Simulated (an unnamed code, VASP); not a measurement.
# Two plane-wave programs on Co3C2

```
CELL_PARAMETERS angstrom
3.13907 0.00000 0.00000
-1.56953 2.71851 0.00000
0.00000 0.00000 5.02288
ATOMIC_POSITIONS crystal
Co 0.00000 0.00000 0.00000
Co 0.33333 0.66667 0.66159
Co 0.66667 0.33333 0.33841
C 0.33333 0.66667 0.24280
C 0.66667 0.33333 0.75720
```

Alike in both runs: functional PBE; k mesh 12 × 12 × 8; occupations gaussian, width 0.1 eV; no spin polarisation.

The unnamed code relaxed the structure, and its values are those at the end. VASP's run is a single point on that final structure, the one shown.

|  | VASP | unnamed code |
| --- | --- | --- |
| version | VASP 6.6.1 | unnamed code |
| potentials or method | VASP PAW PBE potentials, release 64 (Co_sv, C) | scalar-relativistic, plane waves, PAW |
| plane-wave cutoff (eV) | 700 | 420 |
| valence electrons in the cell | 59 | 59 |

The unnamed code gave:

| Item | Value |
| --- | --- |
| gap on the k mesh at the Fermi level (eV) | none |
| pressure (GPa) | 0.0 |
| rms of the force components (eV/Å) | 0.002 |

Problem. What did VASP give for the same quantities?

Solution. gap on the k mesh at the Fermi level (eV): none; pressure (GPa): -1.1; rms of the force components (eV/Å): 0.005.

A gap of «none» marks a metal or a gap that the smearing closes.

Cost of the runs:

- unnamed code: 42 s of wall time on 1 thread of an Intel Xeon Platinum 8488C (Sapphire Rapids), started by `dft run input.yaml --threads 1 --pin off --max-ram 2560MiB --backend cpu --events-out ev --progress --plain --runs-dir out`.

Each run was timed once on a shared host, so it is rough. The unnamed code's time covers its whole relaxation, of 5 steps. The unnamed code was a development build.
